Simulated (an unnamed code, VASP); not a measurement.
# TiSi2: VASP beside the unnamed code

```
Ti Si
1.0
     2.33778    4.03394    0.00000
     2.33778   -4.03394    0.00000
    -2.33778    0.00000   -4.17451
Ti Si
2 4
Direct
  0.75000 0.25000 0.50000
  0.50000 0.50000 0.00000
  0.08300 0.91700 0.50000
  0.41700 0.58300 0.50000
  0.16700 0.83300 0.00000
  0.83300 0.16700 0.00000
```

Alike in both runs: task single point; functional PBE; k mesh 10 × 10 × 10; occupations gaussian, width 0.05 eV; no spin polarisation.

|  | VASP | unnamed code |
| --- | --- | --- |
| version | VASP 6.6.1 | unnamed code |
| potentials or method | VASP PAW PBE potentials, release 64 (Ti_sv, Si) | scalar-relativistic, plane waves, PAW |
| plane-wave cutoff (eV) | 520 | 500 |
| valence electrons in the cell | 40 | 40 |

The unnamed code gave:

| Item | Value |
| --- | --- |
| gap on the k mesh at the Fermi level (eV) | none |
| pressure (GPa) | 13.1 |
| traceless stress, the component that is largest in VASP (GPa) | -2.18 |
| rms of the force components (eV/Å) | 0.102 |

Task: What did VASP give for the same quantities?

Result: gap on the k mesh at the Fermi level (eV): none; pressure (GPa): 13.0; traceless stress, the component that is largest in VASP (GPa): -2.18; rms of the force components (eV/Å): 0.102.

Atom by atom the forces differ by 0.000 eV/Å (rms over components). A gap of «none» marks a metal or a gap that the smearing closes.

How long it took:

|  | VASP | unnamed code |
| --- | --- | --- |
| wall time | not given | 35 s |
| run on | 1 core | 2 threads |
| processor | Intel Xeon 8259CL | AMD EPYC 9R45 (Zen 5) |
| launch command | `mpirun -np 1 vasp_std > vasp.out` | `dft run input.yaml --threads 2 --pin off --max-ram 4096MiB --backend cpu --events-out ev --progress --plain --runs-dir out` |

Each time is that of a single run on a host shared with other jobs, which can slow it. A run may also have computed things that aren't shown. The unnamed code was a development build.
